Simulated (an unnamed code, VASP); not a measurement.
**Two plane-wave programs on Mg**

```
CELL_PARAMETERS angstrom
-1.80921 1.80921 1.80921
1.80921 -1.80921 1.80921
1.80921 1.80921 -1.80921
ATOMIC_POSITIONS crystal
Mg 0.00000 0.00000 0.00000
```

Alike in both runs: functional RPBE; k mesh 12 × 12 × 12; occupations fermi-dirac, width 0.1 eV; no spin polarisation.

The unnamed code relaxed the structure, and its values are those at the end. VASP's run is a single point on that final structure, the one shown.

```csv
,VASP,unnamed code
version,VASP 6.6.1,unnamed code
potentials or method,"VASP PAW PBE potentials, release 64 (Mg)","plane waves (420 eV) with PAW, scalar-relativistic"
plane-wave cutoff (eV),600,420
valence electrons in the cell,2,10
```

|  | VASP | unnamed code | unnamed code less VASP |
| --- | --- | --- | --- |
| pressure (GPa) | -0.2 | 0.0 | +0.19 |

VASP's potentials were made for PBE, not for RPBE. With one functional, cell and mesh, what is left measures potentials, basis and numerics. VASP's potentials hold 2 valence electrons a cell and the unnamed code's 10, so a difference there can come from the potentials and not from the codes.

Run times:

|  | unnamed code | VASP |
| --- | --- | --- |
| wall time | 2 s | not given |
| run on | 2 threads | 1 core |
| processor | Arm Neoverse V1 | AMD EPYC 7R43 (Zen 3) |
| launch command | not recorded | `mpirun -np 1 vasp_std > vasp.out` |

Each time is that of a single run on a shared host, so it is rough. The unnamed code's time covers its whole relaxation, of 4 steps. The unnamed code was a development build. These times show the scale of the cost.
